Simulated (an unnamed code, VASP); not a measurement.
## Two plane-wave programs on Sn3GeSe4

```xyz
8
Lattice="4.2222 -5.9672 0.0000 4.2222 5.9672 0.0000 0.0000 0.0000 4.2168" Properties=species:S:1:pos:R:3 pbc="T T T"
Sn    2.1111    2.9836    0.0000
Sn    2.1111   -2.9836    0.0000
Sn    4.2222    0.0000    2.1084
Ge    0.0000    0.0000    2.1084
Se    6.4321    0.0000    0.0000
Se    2.0124    0.0000    0.0000
Se    4.2222   -3.0534    2.1084
Se    4.2222    3.0534    2.1084
```

Alike in both runs: functional PBE; k mesh 6 × 6 × 10; occupations gaussian, width 0.1 eV; no spin polarisation.

The unnamed code relaxed the structure, and its values are those at the end. VASP's run is a single point on that final structure, the one shown.

```csv
,VASP,unnamed code
version,VASP 6.6.1,unnamed code
potentials or method,"VASP PAW PBE potentials, release 64 (Sn_d, Ge_d, Se)","scalar-relativistic, plane waves, PAW"
plane-wave cutoff (eV),520,420
valence electrons in the cell,80,120
```

|  | VASP | unnamed code | unnamed code less VASP |
| --- | --- | --- | --- |
| gap on the k mesh at the Fermi level (eV) | none | none | - |
| pressure (GPa) | 0.0 | 0.0 | +0.01 |

A gap of «none» marks a metal or a gap that the smearing closes. The functional is the same, so the differences come from potentials, cutoffs and numerics. VASP's potentials hold 80 valence electrons a cell and the unnamed code's 120, so a difference there can come from the potentials and not from the codes.

Time and hardware:

|  | unnamed code | VASP |
| --- | --- | --- |
| wall time | 5.4 min | not given |
| run on | 1 thread | 1 core |
| processor | Arm Neoverse V2 | Intel Xeon 8259CL |
| launch command | `dft run input.yaml --threads 1 --pin off --max-ram 2560MiB --backend cpu --events-out ev --progress --plain --runs-dir out` | `mpirun -np 1 vasp_std > vasp.out` |

Each time is that of a single run on a host shared with other jobs, which can slow it. The unnamed code's time covers its whole relaxation, of 4 steps. The unnamed code was a development build.
